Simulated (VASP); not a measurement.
Here is a VASP 6.6.1 calculation.

Contents of INCAR:

```
ALGO = Normal
EDIFF = 1E-7
ENCUT = 520
GGA = PE
ISIF = 2
ISMEAR = 0
LASPH = True
LCHARG = True
LELF = True
LREAL = False
LVHAR = True
LWAVE = False
NBANDS = 33
NELM = 100
PREC = Accurate
SIGMA = 0.1
```

The input KPOINTS:

```
k-points
0
Gamma
  6 6 4
```

Contents of POSCAR:

```
ZrGa2S2
1.0
    4.6632252349      0.0000000000      0.0000000000
   -2.3316126174      4.0384715170      0.0000000000
    0.0000000000      0.0000000000      5.2894639647
Zr Ga S
1 2 2
Direct
    0.0000000000      0.0000000000      0.0000000000
    0.3333333333      0.6666666667      0.5000000000
    0.6666666667      0.3333333333      0.5000000000
    0.3333333333      0.6666666667      0.0000000000
    0.6666666667      0.3333333333      0.0000000000
```

Potentials or basis: VASP PAW PBE potentials, release 64 (Zr_sv, Ga_d, S).

Launch:

```console
$ cat potpaw_PBE.64/Zr_sv/POTCAR potpaw_PBE.64/Ga_d/POTCAR potpaw_PBE.64/S/POTCAR > POTCAR
$ mpirun -np 1 vasp_std > vasp.out
```

(1) Predict the band gap on the k mesh.

(2) Estimate the pressure.

Answers

(1) zero (bands 25 and 26 overlap by 1.40 eV).

(2) 0.1 GPa.

The PBE single point behind this (5 atoms in its input) took 34 s (wall time) on one MPI rank of Intel Xeon 6975P-C (Granite Rapids). The host was shared with other jobs.
